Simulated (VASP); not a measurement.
Input of a VASP 6.6.1 run:

File INCAR:

```
PREC = Accurate
ENCUT = 500
EDIFF = 1E-6
ISMEAR = 0
SIGMA = 0.1
LREAL = F
LASPH = T
NELM = 120
ALGO = Normal
ISIF = 2
LWAVE = F
LCHARG = F
NBANDS = 12
GGA_COMPAT = F
```

File KPOINTS:

```
Automatic mesh
0
Gamma
  8 8 8
```

POSCAR

```
V
1.0
   -1.4911995900      1.4911995900      1.4911995900
    1.4911995900     -1.4911995900      1.4911995900
    1.4911995900      1.4911995900     -1.4911995900
V
1
Direct
    0.0000000000      0.0000000000      0.0000000000
```

Potentials or basis: VASP PAW LDA potentials, release 64 (V_sv).

Run with:

```sh
$ cat potpaw_LDA.64/V_sv/POTCAR > POTCAR
$ mpirun -np 1 vasp_std > vasp.out
```

Q: Estimate the pressure.

A: -11.7 GPa.

Q: Estimate the band gap on the k mesh.

A: Zero (an odd number of electrons rules out a gap without spin polarisation).

Caveat: the k points lie up to 0.37 Å⁻¹ apart, too coarse for converged energies and pressures of a metal.

Run time: the LDA single point behind this took 4.2 s (wall time) on one MPI rank of Intel Xeon 8481C. The host was shared, so the time is rough.
